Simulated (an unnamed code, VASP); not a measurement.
# Ti2P3 in VASP and in the unnamed code

```
Ti P
1.0
     1.65860    0.95759    8.11906
    -1.65860    0.95759    8.11906
     0.00000   -1.91519    8.11906
Ti P
2 3
Direct
  0.39364 0.39364 0.39364
  0.60636 0.60636 0.60636
  0.00000 0.00000 0.00000
  0.20223 0.20223 0.20223
  0.79777 0.79777 0.79777
```

Alike in both runs: functional PBE; k mesh 12 × 12 × 12; occupations gaussian, width 0.1 eV; no spin polarisation.

The unnamed code relaxed the structure, and its values are those at the end. VASP's run is a single point on that final structure, the one shown.

```csv
,VASP,unnamed code
version,VASP 6.6.1,unnamed code
potentials or method,"VASP PAW PBE potentials, release 64 (Ti_sv, P)","scalar-relativistic, plane waves, PAW"
plane-wave cutoff (eV),520,420
valence electrons in the cell,39,39
```

|  | VASP | unnamed code | unnamed code less VASP |
| --- | --- | --- | --- |
| gap on the k mesh at the Fermi level (eV) | none | none | - |
| pressure (GPa) | 0.0 | 0.0 | +0.04 |
| rms of the force components (eV/Å) | 0.004 | 0.002 | -0.0024 |

A gap of «none» marks a metal or a gap that the smearing closes.

Time and hardware:

|  | VASP | unnamed code |
| --- | --- | --- |
| wall time | not given | 98 s |
| run on | 1 core | 1 thread |
| processor | Intel Xeon 6975P-C (Granite Rapids) | Arm Neoverse V2 |
| launch command | `mpirun -np 1 vasp_std > vasp.out` | `dft run input.yaml --threads 1 --pin off --max-ram 2560MiB --backend cpu --events-out ev --progress --plain --runs-dir out` |

Each run was timed once on a host shared with other jobs, which can slow it. The unnamed code's time covers its whole relaxation, of 5 steps. The unnamed code was a development build. These times show the scale of the cost.
